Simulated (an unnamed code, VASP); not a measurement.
## One calculation of PtSeS4, two programs

```
Pt Se S
1.0
     4.89788    0.00000    0.00000
     0.00000    4.89788    0.00000
     0.00000    0.00000    4.89788
Pt Se S
1 1 4
Direct
  0.00000 0.00000 0.00000
  0.50000 0.50000 0.50000
  0.14800 0.14800 0.14800
  0.14800 0.85200 0.85200
  0.85200 0.85200 0.14800
  0.85200 0.14800 0.85200
```

Change from the starting cell: species swapped into the H4BrN type (P-43m, No. 215).

Alike in both runs: task single point; functional PBE; k mesh 4 × 4 × 4; occupations gaussian, width 0.1 eV; no spin polarisation.

|  | VASP | unnamed code |
| --- | --- | --- |
| version | VASP 6.6.1 | unnamed code |
| potentials or method | VASP PAW PBE potentials, release 64 (Pt, Se, S) | scalar-relativistic, plane waves, PAW |
| plane-wave cutoff (eV) | 520 | 420 |
| valence electrons in the cell | 40 | 58 |

```csv
,VASP,unnamed code,unnamed code less VASP
gap on the k mesh at the Fermi level (eV),none,none,-
rms of the force components (eV/Å),89.310,108.764,+19.4543
```

Atom by atom the forces differ by 19.454 eV/Å (rms over components). A gap of «none» marks a metal or a gap that the smearing closes. The functional is the same, so the differences come from potentials, cutoffs and numerics. VASP's potentials hold 40 valence electrons a cell and the unnamed code's 58, so a difference there can come from the potentials and not from the codes.

Spin-orbit coupling is off throughout.

Run times:

- unnamed code: 3.3 s of wall time on 1 thread of an Intel Xeon Platinum 8488C (Sapphire Rapids), started by `dft run input.yaml --threads 1 --pin off --max-ram 2560MiB --backend cpu --events-out ev --progress --plain --runs-dir out`.

Each run was timed once on a host shared with other jobs, which can slow it. A time includes anything else that the run computed. The unnamed code was a development build. These times show the scale of the cost.
